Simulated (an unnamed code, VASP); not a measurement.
## Two plane-wave programs on WSeS

Contents of INCAR:

```
SYSTEM = WSeS
ALGO = Normal
DIPOL = 0.5 0.5 0.623
EDIFF = 1E-6
ENCUT = 400
GGA_COMPAT = .False.
IDIPOL = 3
ISIF = 2
ISMEAR = 0
LASPH = .True.
LCHARG = .True.
LDIPOL = .True.
LELF = .True.
LREAL = .False.
LVACPOTAV = .True.
LVHAR = .True.
LWAVE = .False.
NBANDS = 20
NELM = 120
NELMDL = -8
PREC = Accurate
SIGMA = 0.04
```

The input KPOINTS:

```
k-points
0
Gamma
  12 12 1
  0 0 0
```

The input POSCAR:

```
WSeS
1.0
    3.1528442654      0.0000000000      0.0000000000
   -1.5764221327      2.7304432280      0.0000000000
    0.0000000000      0.0000000000     24.3200000000
S W Se
1 1 1
Direct
    0.3333333333      0.6666666667      0.5577387248
    0.6666666667      0.3333333333      0.6211372690
    0.3333333333      0.6666666667      0.6914895832
```

Input for the unnamed code:

```yaml
crystal:
  lattice:
    - [3.1528442654, 0.0, 0.0]
    - [-1.5764221327, 2.730443228, 0.0]
    - [0.0, 0.0, 24.32]
  atoms:
    - { symbol: S, position: [0.3333333333, 0.6666666667, 0.5577387248] }
    - { symbol: W, position: [0.6666666667, 0.3333333333, 0.621137269] }
    - { symbol: Se, position: [0.3333333333, 0.6666666667, 0.6914895832] }
basis:
  ecutwfc: 420
kpoints:
  mp_grid: { grid: [12, 12, 1] }
hamiltonian:
  xc: lda
  pseudopotentials: { kind: paw, paw: { folder: soft_1 } }
scf:
  occupations: { method: gaussian, width: 0.04 }
  n_extra_bands: 7
  max_iter: 160
output:
  forces: true
  eigenvalues: true
  write_density: true
  write_potential: true
  elf: true
  volumetric_format: npy
efield:
  axis: 3
  dipole_correction: true
```

Alike in both runs: task single point; functional LDA; k mesh 12 × 12 × 1; occupations gaussian, width 0.04 eV; no spin polarisation.

|  | VASP | unnamed code |
| --- | --- | --- |
| version | VASP 6.6.1 | unnamed code |
| potentials or method | VASP PAW LDA potentials, release 64 (S, W_sv, Se), cutoff 400 eV | scalar-relativistic, plane waves, PAW |
| valence electrons in the cell | 26 | 36 |

|  | VASP | unnamed code | unnamed code less VASP |
| --- | --- | --- | --- |
| gap on the k mesh at the Fermi level (eV) | 1.77 | 1.77 | -0.005 |
| least direct gap on the mesh (eV) | 2.05 | 2.04 | -0.006 |
| rms of the force components (eV/Å) | 0.050 | 0.020 | -0.0300 |

The unnamed code warns that its potentials were made for another functional, while VASP's fit it. LDA's correlation is that of Perdew and Zunger in VASP and of Perdew and Wang (1992) in the unnamed code. Atom by atom the forces differ by 0.045 eV/Å (rms over components). VASP's potentials hold 26 valence electrons a cell and the unnamed code's 36, so a difference there can come from the potentials and not from the codes. The unnamed code's warnings: xc potential rough in thin density.

Spin-orbit coupling is off throughout.

Time and hardware:

|  | unnamed code | VASP |
| --- | --- | --- |
| wall time | 5.7 s | not given |
| run on | 2 threads | 1 core |
| processor | Intel Xeon Platinum 8488C (Sapphire Rapids) | Intel Xeon 6975P-C |
| launch command | `dft run input.yaml --threads 2 --pin off --max-ram 5120MiB --backend cpu --events-out ev --progress --plain --runs-dir out` | `mpirun -np 1 vasp_std > vasp.out` |

Each run was timed once on a host shared with other jobs, which can slow it. A time includes anything else that the run computed. The unnamed code was a development build. These times show the scale of the cost.
